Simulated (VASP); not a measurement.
# VN2 (Ibam) in VASP: notebook

Runs on VN2. Level: PBEsol. Tasks: single point.

Everything below comes from runs of VASP 6.6.1. Logs are shortened: lines on timing, memory, paths and dates and some standing lists are left out, and cuts for length are marked.

## 1. The cell of the first run

It takes space group Ibam (No. 72, orthorhombic). The conventional cell has a = 4.186 Å, b = 4.335 Å, c = 4.911 Å, α = 90.00°, β = 90.00°, γ = 90.00°. V (site symmetry 222) has 16 N at 2.09 to 2.97 Å and 6 V at 2.46 to 3.01 Å within 3.1 Å. Within 1.8 Å of N (site symmetry m) lie 1 N at 1.38 Å.

## 2. Single point, PBEsol (strain +0.0175 x Voigt [1, -1, 0, 0, 0, 0])

INCAR reads:

```
PREC     = Accurate       # precision mode
ENCUT    = 520            # plane-wave cutoff, eV
EDIFF    = 1E-6           # SCF threshold, eV
ISMEAR   = 0              # smearing method
SIGMA    = 0.15           # smearing width, eV
LREAL    = False          # projectors in reciprocal space
LASPH    = True           # aspherical terms in the spheres
NELM     = 100            # most SCF steps
ALGO     = Normal         # electronic algorithm
ISIF     = 2              # what is computed and relaxed
LWAVE    = False          # write WAVECAR
LCHARG   = False          # write CHGCAR
GGA      = PS             # functional
NBANDS   = 32             # bands
```

KPOINTS reads:

```
regular mesh
0
Gamma
  16 16 16
```

POSCAR reads:

```
VN2
1.0
   -2.1676032501      2.0930419589      2.4552814625
    2.1676032501     -2.0930419589      2.4552814625
    2.1676032501      2.0930419589     -2.4552814625
V N
2 4
Direct
    0.2500000000      0.2500000000      0.0000000000
    0.7500000000      0.7500000000      0.0000000000
    0.1142608421      0.6142608421      0.7285216842
    0.6142608421      0.8857391579      0.5000000000
    0.8857391579      0.3857391579      0.2714783158
    0.3857391579      0.1142608421      0.5000000000
```

Potentials or basis: VASP PAW PBE potentials, release 64 (V_sv, N).

Launch:

```sh
$ cat potpaw_PBE.64/V_sv/POTCAR potpaw_PBE.64/N/POTCAR > POTCAR
$ mpirun -np 1 vasp_std > vasp.out
```

OUTCAR:

```text
PREC = Accurate
   ENCUT = 520
   EDIFF = 1E-6
   ISMEAR = 0
   LREAL = False
   LASPH = True
   NELM = 100
   ISIF = 2
   GGA = PS

 ion  position               nearest neighbor table
   1  0.250  0.250  0.000-   5 2.09   6 2.09   4 2.09   3 2.09   3 2.13   4 2.13   6 2.13   5 2.13
                             2 2.46   2 2.46
   2  0.750  0.750  0.000-   3 2.09   4 2.09   6 2.09   5 2.09   5 2.13   6 2.13   4 2.13   3 2.13
                             1 2.46   1 2.46
   3  0.114  0.614  0.729-   5 1.38   2 2.09   1 2.09   1 2.13   2 2.13
   4  0.614  0.886  0.500-   6 1.38   2 2.09   1 2.09   2 2.13   1 2.13
   5  0.886  0.386  0.271-   3 1.38   1 2.09   2 2.09   2 2.13   1 2.13
   6  0.386  0.114  0.500-   4 1.38   1 2.09   2 2.09   1 2.13   2 2.13

  LATTYP: Found a body centered orthorhombic cell.
 ALAT       =     4.1860839178
 B/A-ratio  =     1.0356234097
 C/A-ratio  =     1.1730684385

  Lattice vectors:

 A1 = (   2.1676032501,  -2.0930419589,  -2.4552814625)
 A2 = (  -2.1676032501,   2.0930419589,  -2.4552814625)
 A3 = (   2.1676032501,   2.0930419589,   2.4552814625)

Analysis of symmetry for initial positions (statically):
=====================================================================
 Subroutine PRICEL returns:
 Original cell was already a primitive cell.

 Routine SETGRP: Setting up the symmetry group for a
 body centered orthorhombic supercell.

 Subroutine GETGRP returns: Found  8 space group operations
 (whereof  4 operations were pure point group operations)
 out of a pool of  8 trial point group operations.

The static configuration has the point symmetry C_2h.
 The point group associated with its full space group is D_2h.

Analysis of symmetry for dynamics (positions and initial velocities):
=====================================================================
 Subroutine PRICEL returns:
 Original cell was already a primitive cell.

 Routine SETGRP: Setting up the symmetry group for a
 body centered orthorhombic supercell.

 Subroutine GETGRP returns: Found  8 space group operations
 (whereof  4 operations were pure point group operations)
 out of a pool of  8 trial point group operations.

The dynamic configuration has the point symmetry C_2h.
 The point group associated with its full space group is D_2h.

 Subroutine INISYM returns: Found  8 space group operations
 (whereof  4 operations are pure point group operations),
 and found     1 'primitive' translations

[... 104 lines left out ...]
   EDIFFG = 0.1E-04   stopping-criterion for IOM
   NSW    =      0    number of steps for IOM
   IBRION =     -1    ionic relax: 0-MD 1-quasi-New 2-CG
   NFREE  =      0    steps in history (QN), initial steepest desc. (CG)
   ISIF   =      2    stress and relaxation
   ISYM   =      2    0-nonsym 1-usesym 2-fastsym
   POTIM  = 0.5000    time-step for ionic-motion
   TEBEG  =    0.0;   TEEND  =   0.0 temperature during run
   PSTRESS=    0.0 pullay stress
   NELECT =      46.0000    total number of electrons
   NUPDOWN=      -1.0000    fix difference up-down
   EMIN   =  10.00;   EMAX   =-10.00  energy-range for DOS
   EFERMI =   0.00;   METHOD = LEGACY
   ISMEAR =     0;   SIGMA  =   0.15  broadening in eV -4-tet -1-fermi 0-gaus
   EFERMI_NEDOS =   21; number of points for ismear=-14 and -15
   IALGO  =     38    algorithm
   IMIX   =      4    mixing-type and parameters
     AMIX     =   0.40;   BMIX     =  1.00
     AMIX_MAG =   1.60;   BMIX_MAG =  1.00
  volume/ion in A,a.u.               =       7.43        50.11
  Fermi-wavevector in a.u.,A,eV,Ry     =   1.654580  3.126703 37.247786  2.737635
  Thomas-Fermi vector in A             =   2.742823
   LORBIT       =      0    0 simple, 1 ext, 2 COOP (PROOUT), +10 PAW based schemes
   GGA     = PS    functional components
   LHFCALC =     F    Hartree Fock is set to
   AEXX    =    0.0000 exact exchange contribution
   IVDW    =     0    specifies the selected vdW correction
   LEPSILON=     F    determine dielectric tensor
   LRPA    =     F    only Hartree local field effects (RPA)
 non-spin polarized calculation
 Gauss-broadening in eV      SIGMA  =   0.15
  energy-cutoff  :      520.00
  volume of cell :       44.56
 maximum number of plane-waves:      1214
 NGX is ok and might be reduce to    30
   NGX = 15   NGY = 15   NGZ = 15

 number of electron      46.0000001 magnetization

 Free energy of the ion-electron system (eV)
  ---------------------------------------------------
  ext. energy  EPLUGINS =         0.00000000
  ---------------------------------------------------
  free energy    TOTEN  =       -56.95169990 eV

  energy without entropy =      -56.92566598  energy(sigma->0) =      -56.93868294

 E-fermi :  11.9030     XC(G=0): -14.0798

 val. band max:       11.9022335175   @ k =  -0.3125   0.3750   0.0000
 cond. band min:      11.9047308640   @ k =   0.4375  -0.3750   0.3125
 fundamental gap:      0.0024973465
 Fermi energy:        11.9030204899

 k-point     1 :       0.0000    0.0000    0.0000
  band No.  band energies     occupation
      1     -53.4567      2.00000
      2     -53.2631      2.00000
      3     -27.7316      2.00000
      4     -27.4453      2.00000
      5     -27.4295      2.00000
      6     -27.3973      2.00000
[... 829 lines left out ...]
     31      14.6570      0.00000
     32      16.3613      0.00000

 [... further k-points ...]

------------------------ aborting loop because EDIFF is reached ----------------------------------------

  FORCE on cell =-STRESS in cart. coord.  units (eV):
  Direction    XX          YY          ZZ          XY          YZ          ZX
  --------------------------------------------------------------------------------------
  -------------------------------------------------------------------------------------
  Total       -2.0890162      2.8423315      0.3261936     -0.0000000      0.0000000      0.0000000
  in kB      -75.1161611    102.2036254     11.7291644     -0.0000000      0.0000000      0.0000000
  external PRESSURE =      12.9388762 kB  Pullay stress =       0.0000000 kB

 VOLUME and BASIS-vectors are now :
 -----------------------------------------------------------------------------
  energy-cutoff  :      520.00
  volume of cell :       44.56
      direct lattice vectors                 reciprocal lattice vectors
    -2.167603250  2.093041959  2.455281462     0.000000000  0.238886754  0.203642640
     2.167603250 -2.093041959  2.455281462     0.230669519  0.000000000  0.203642640
     2.167603250  2.093041959 -2.455281462     0.230669519  0.238886754  0.000000000

 POSITION                                       TOTAL-FORCE (eV/Angst)
 -----------------------------------------------------------------------------------
      0.00000      0.00000      1.22764        -0.000000      0.000000      0.000000
      0.00000      0.00000      3.68292        -0.000000      0.000000      0.000000
      2.66295      0.47831      0.00000        -0.078490      0.189750      0.000000
      1.67226      0.47831      2.45528         0.078490      0.189750      0.000000
     -0.49534      1.61474      2.45528         0.078490     -0.189750     -0.000000
      0.49534      1.61474      0.00000        -0.078490     -0.189750     -0.000000
 -----------------------------------------------------------------------------------
    total drift:                                0.000000     -0.000000      0.000000

  FREE ENERGIE OF THE ION-ELECTRON SYSTEM (eV)
  ---------------------------------------------------
  free  energy   TOTEN  =       -56.9516999022 eV

  energy  without entropy=      -56.9256659799  energy(sigma->0) =      -56.93868294
```

OSZICAR:

```text
N       E                     dE             d eps       ncg     rms          rms(c)
DAV:   1     0.571906558952E+03    0.57191E+03   -0.26281E+04 39824   0.164E+03
DAV:   2    -0.263671567218E+02   -0.59827E+03   -0.55642E+03 44360   0.516E+02
DAV:   3    -0.678042492474E+02   -0.41437E+02   -0.40349E+02 43824   0.143E+02
DAV:   4    -0.687196859166E+02   -0.91544E+00   -0.91036E+00 51048   0.199E+01
DAV:   5    -0.687345707088E+02   -0.14885E-01   -0.14877E-01 44616   0.235E+00    0.453E+01
DAV:   6    -0.631989764088E+02    0.55356E+01   -0.75076E+01 47744   0.764E+01    0.243E+01
DAV:   7    -0.579476668720E+02    0.52513E+01   -0.32961E+01 43200   0.621E+01    0.188E+01
DAV:   8    -0.569417757829E+02    0.10059E+01   -0.35443E+00 41192   0.183E+01    0.273E+00
DAV:   9    -0.569576330485E+02   -0.15857E-01   -0.19636E-01 48744   0.289E+00    0.938E-01
DAV:  10    -0.569523052691E+02    0.53278E-02   -0.13687E-02 40368   0.120E+00    0.323E-01
DAV:  11    -0.569517617369E+02    0.54353E-03   -0.17441E-03 49928   0.358E-01    0.131E-01
DAV:  12    -0.569517186076E+02    0.43129E-04   -0.39385E-04 41832   0.172E-01    0.479E-02
DAV:  13    -0.569517115675E+02    0.70400E-05   -0.13335E-04 40544   0.132E-01    0.439E-02
DAV:  14    -0.569517001471E+02    0.11420E-04   -0.24193E-05 41008   0.592E-02    0.575E-03
DAV:  15    -0.569516999022E+02    0.24484E-06   -0.98990E-07 25984   0.853E-03
   1 F= -.56951700E+02 E0= -.56938683E+02  d E =-.260339E-01
```

stdout:

```text
POSCAR found type information on POSCAR V N
 POSCAR found :  2 types and       6 ions
 scaLAPACK will be used
 -----------------------------------------------------------------------------
|                                                                             |
|                                                                             |
|     You enforced a specific xc type in the INCAR file but a different       |
|     I HOPE YOU KNOW WHAT YOU ARE DOING!                                     |
|                                                                             |
 -----------------------------------------------------------------------------

 LDA part: xc-table for (Slater+PW92), standard interpolation
 POSCAR, INCAR and KPOINTS ok, starting setup
 FFT: planning ... GRIDC
 FFT: planning ... GRID_SOFT
 FFT: planning ... GRID
 WAVECAR not read
 entering main loop
```

Wall time 6 min (1 thread of Intel Xeon 6975P-C (Granite Rapids), shared host); peak memory 0.71 GiB.

Results:

| Quantity | Value |
| --- | --- |
| Free energy | -56.9517 eV |
| Pressure | 1.3 GPa |
| Largest force | 0.205 eV/Å |
| Band gap on the k mesh | zero (bands 23 and 24 overlap by 0.49 eV) |

Forces in eV/Å, atoms in the order of the input:
```
V    0.000  0.000  0.000
V    0.000  0.000  0.000
N   -0.078  0.190  0.000
N    0.078  0.190  0.000
N    0.078 -0.190  0.000
N   -0.078 -0.190  0.000
```

Caveat: the cell differs from its parent crystal (strain +0.0175 x Voigt [1, -1, 0, 0, 0, 0]); the PAW data sets were made with another functional, which shifts forces and pressure a little; the run has no spin polarisation.

## 3. Single point, PBEsol (strain -0.0200 x Voigt [1, -1, 0, 0, 0, 0])

INCAR reads:

```
SYSTEM = VN2
ALGO     = Normal         ! electronic algorithm
EDIFF    = 1E-6           ! SCF threshold, eV
ENCUT    = 520            ! plane-wave cutoff, eV
GGA      = PS             ! functional
ISIF     = 2              ! what is computed and relaxed
ISMEAR   = 0              ! smearing method
LASPH    = .TRUE.         ! aspherical terms in the spheres
LCHARG   = .TRUE.         ! write CHGCAR
LELF     = .TRUE.         ! ELF
LREAL    = .FALSE.        ! projectors in reciprocal space
LVHAR    = .TRUE.       
LWAVE    = .FALSE.        ! write WAVECAR
NBANDS   = 32             ! bands
NELM     = 60             ! most SCF steps
PREC     = Accurate       ! precision mode
SIGMA    = 0.15           ! smearing width, eV
```

KPOINTS reads:

```
k-points
0
G
  16 16 16
  0 0 0
```

Changes to POSCAR since step 2:

```diff
@@ -2,5 +2,5 @@
 1.0
-   -2.1676032501      2.0930419589      2.4552814625
-    2.1676032501     -2.0930419589      2.4552814625
-    2.1676032501      2.0930419589     -2.4552814625
+   -2.0877161524      2.1729290566      2.4552814625
+    2.0877161524     -2.1729290566      2.4552814625
+    2.0877161524      2.1729290566     -2.4552814625
 V N
```

Potentials or basis: VASP PAW PBE potentials, release 64 (V_sv, N).

Launch:

```sh
$ cat potpaw_PBE.64/V_sv/POTCAR potpaw_PBE.64/N/POTCAR > POTCAR
$ mpirun -np 1 vasp_std > vasp.out
```

It took 7.7 min on 1 thread of Intel Xeon 6975P-C (Granite Rapids), shared host; peak memory 0.71 GiB.

Results (log left out):

- Free energy: -56.9384 eV
- Pressure: 1.4 GPa
- Largest force: 0.229 eV/Å
- Band gap on the k mesh: zero (bands 23 and 24 overlap by 0.49 eV)

Forces on the atoms (eV/Å):
```
V    0.000  0.000  0.000
V    0.000  0.000  0.000
N    0.207 -0.099  0.000
N   -0.207 -0.099  0.000
N   -0.207  0.099  0.000
N    0.207  0.099  0.000
```

Stress tensor (GPa, compression positive):
```
11.59  0.00  0.00
 0.00 -8.66  0.00
 0.00  0.00  1.32
```

Levels at points of the mesh, in eV from the Fermi level:
| k point | band 19 | band 20 | band 21 | band 22 | band 23 | band 24 | band 25 | band 26 | band 27 | band 28 |
| --- | --- | --- | --- | --- | --- | --- | --- | --- | --- | --- |
| (0.00, 0.00, 0.00) | -3.33 | -3.24 | -2.96 | -2.63 | -2.43 | 0.81 | 0.95 | 0.97 | 1.44 | 2.05 |
| (0.50, 0.00, 0.00) | -3.60 | -3.60 | -3.27 | -3.27 | 0.25 | 0.25 | 0.84 | 0.84 | 1.09 | 1.09 |
| (0.00, 0.50, 0.00) | -3.43 | -3.43 | -3.32 | -3.32 | 0.08 | 0.08 | 0.75 | 0.75 | 1.17 | 1.17 |
| (0.50, 0.50, 0.00) | -5.10 | -4.78 | -2.90 | -2.74 | -1.38 | 0.04 | 0.85 | 1.18 | 1.98 | 2.30 |
| (0.50, 0.50, 0.50) | -4.86 | -2.21 | -2.15 | -0.28 | -0.20 | -0.16 | -0.02 | 0.02 | 1.63 | 2.01 |

Caveat: the cell differs from its parent crystal (strain -0.0200 x Voigt [1, -1, 0, 0, 0, 0]); the PAW data sets were made with another functional, which shifts forces and pressure a little; the run has no spin polarisation.
